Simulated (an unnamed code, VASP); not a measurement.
## One calculation of GaSb2, two programs

```
CELL_PARAMETERS angstrom
4.11137 0.00000 0.00000
-2.05568 3.56055 0.00000
0.00000 0.00000 4.55655
ATOMIC_POSITIONS crystal
Ga 0.00000 0.00000 0.00000
Sb 0.33333 0.66667 0.50000
Sb 0.66667 0.33333 0.50000
```

Change from the starting cell: species swapped into the HfB2 type (P6/mmm, No. 191).

Alike in both runs: task relaxation of cell and atoms; functional PBE; k mesh 6 × 6 × 4; occupations gaussian, width 0.1 eV; no spin polarisation.

|  | VASP | unnamed code |
| --- | --- | --- |
| version | VASP 6.6.1 | unnamed code |
| potentials or method | VASP PAW PBE potentials, release 64 (Ga_d, Sb), cutoff 600 eV | scalar-relativistic, plane waves, PAW |
| valence electrons in the cell | 23 | 43 |

VASP gave:

* gap on the k mesh at the Fermi level, each at its own relaxed structure (eV): none
* relaxed volume (Å³/atom): 26.15
* relaxed cell length with the largest relative difference (Å): 5.252

Q: Which values does the unnamed code return?

A: gap on the k mesh at the Fermi level, each at its own relaxed structure (eV): none; relaxed volume (Å³/atom): 26.25; relaxed cell length with the largest relative difference (Å): 5.261.

A gap of «none» marks a metal or a gap that the smearing closes. VASP's potentials hold 23 valence electrons a cell and the unnamed code's 43, so a difference there can come from the potentials and not from the codes.

Spin-orbit coupling is off throughout. Noted on VASP's run: the volume moved by over 15 %.

Run times:

- unnamed code: 34 s of wall time on 1 thread of an Arm Neoverse V2, started by `dft run input.yaml --threads 1 --pin off --max-ram 2048MiB --backend cpu --events-out ev --progress --plain --runs-dir out`.

Each time is that of a single run on a host shared with other jobs, which can slow it. The unnamed code's time covers its whole relaxation, of 16 steps. The unnamed code was a development build. These times show the scale of the cost.
